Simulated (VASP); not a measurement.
A run of VASP 6.6.1:

The input INCAR:

```
SYSTEM = AcP
PREC = Accurate ; ENCUT = 520
EDIFF = 1E-7 ; ISMEAR = 0
SIGMA = 0.05 ; LREAL = .False.
LASPH = .True. ; NELM = 60
ALGO = Normal ; ISIF = 2
LWAVE = .False. ; LCHARG = .False.
GGA = PS ; NBANDS = 15
```

File KPOINTS:

```
Automatic mesh
0
Gamma
  6 6 6
  0 0 0
```

POSCAR

```
AcP
1.0
    0.0000000000      3.3705603016      3.3705603016
    3.3705603016      0.0000000000      3.3705603016
    3.3705603016      3.3705603016      0.0000000000
Ac P
1 1
Direct
    0.0000000000      0.0000000000      0.0000000000
    0.2500000000      0.2500000000      0.2500000000
```

Potentials or basis: VASP PAW PBE potentials, release 64 (Ac, P).

The run is started by

```sh
$ cat potpaw_PBE.64/Ac/POTCAR potpaw_PBE.64/P/POTCAR > POTCAR
$ mpirun -np 1 vasp_std > vasp.out
```

Hardware: 1 thread of AMD EPYC 7R43 64-Core Processor (Zen 3), on a shared host.

Problem. Estimate the wall time of this run.

Solution. Wall time 47 s on 1 thread of AMD EPYC 7R43 64-Core Processor (Zen 3), with other jobs on the host, peak memory 0.17 GiB. Counts: scf iterations 16, k points 16.
